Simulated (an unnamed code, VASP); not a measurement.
## Two plane-wave programs on Mn

```
Mn
1.0
     2.85527    0.00000    0.00000
     0.00000    2.85527    0.00000
     0.00000    0.00000    2.85527
Mn
2
Direct
  0.00000 0.00000 0.00000
  0.50000 0.50000 0.50000
```

Alike in both runs: task single point; functional PBE; k mesh 13 × 13 × 13; occupations fermi-dirac, width 0.05 eV; collinear spin.

```csv
,VASP,unnamed code
version,VASP 6.6.1,unnamed code
potentials or method,"VASP PAW PBE potentials, release 64 (Mn_pv)","plane waves (420 eV) with PAW, scalar-relativistic"
plane-wave cutoff (eV),520,420
valence electrons in the cell,26,30
```

```tsv
	VASP	unnamed code	unnamed code less VASP
pressure (GPa)	-13.4	-13.4	-0.03
net moment per atom (μB)	0.98	0.97	-0.007
size of the moment on the site where the two differ most (μB)	0.98	0.97	-0.010
```

Site moments also hang on the region over which each program counts them. The functional is the same, so the differences come from potentials, cutoffs and numerics. VASP's potentials hold 26 valence electrons a cell and the unnamed code's 30, so a difference there can come from the potentials and not from the codes.

How long it took:

- unnamed code: 11 s of wall time on 1 thread of an Intel Xeon Platinum 8259CL (Skylake/Cascade Lake), started by `dft run input.yaml --threads 1 --pin off --max-ram 3584MiB --backend cpu --events-out ev --progress --plain --runs-dir out`.

Each time is that of a single run on a shared host, so it is rough. A run may also have computed things that aren't shown. The unnamed code was a development build. These times show the scale of the cost.
